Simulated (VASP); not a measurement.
Wanted: the native input for a VASP 6.6.1 run.

```
Task                   : single point
Functional             : PBEsol
Potentials or basis    : VASP PAW PBE potentials, release 64 (Tl_d)
Cutoff                 : 500 eV
k mesh                 : 7 × 7 × 4
Occupations            : fermi-dirac, width 0.02 eV
Spin                   : no spin polarisation
Dipole correction      : no
Further INCAR settings : ALGO = Normal; EDIFF = 1e-06; NBANDS = 20
```

The structure of Tl lies in POSCAR:

```
Tl
1.0
    3.4151858112      0.0000000000      0.0000000000
   -1.7075929056      2.9576376712      0.0000000000
    0.0000000000      0.0000000000      5.6532206412
Tl
2
Direct
    0.3333333333      0.6666666667      0.2500000000
    0.6666666667      0.3333333333      0.7500000000
```

These files were run (other wordings do the same):

INCAR

```
PREC     = Accurate       # precision mode
ENCUT    = 500            # plane-wave cutoff, eV
EDIFF    = 1E-6           # SCF threshold, eV
ISMEAR   = -1             # smearing method
SIGMA    = 0.02           # smearing width, eV
LREAL    = False          # projectors in reciprocal space
LASPH    = True           # aspherical terms in the spheres
NELM     = 120            # most SCF steps
ALGO     = Normal         # electronic algorithm
ISIF     = 2              # what is computed and relaxed
LWAVE    = False          # write WAVECAR
LCHARG   = False          # write CHGCAR
GGA      = PS             # functional
NBANDS   = 20             # bands
GGA_COMPAT= False
```

KPOINTS

```
Automatic mesh
0
Gamma
  7 7 4
```

Potentials or basis: VASP PAW PBE potentials, release 64 (Tl_d).

The run is started by

```console
$ cat potpaw_PBE.64/Tl_d/POTCAR > POTCAR
$ mpirun -np 1 vasp_std > vasp.out
```

It gave:

The pressure is -0.1 GPa. The band gap on the k mesh is zero (bands 13 and 14 overlap by 5.00 eV).

Caveat: the PAW data sets were made with another functional, which shifts forces and pressure a little; spin-orbit coupling is left out, which moves the levels of the heavy elements.

Wall time 35 s on 1 thread of Intel Xeon 8259CL, on a shared host, peak memory 0.18 GiB.
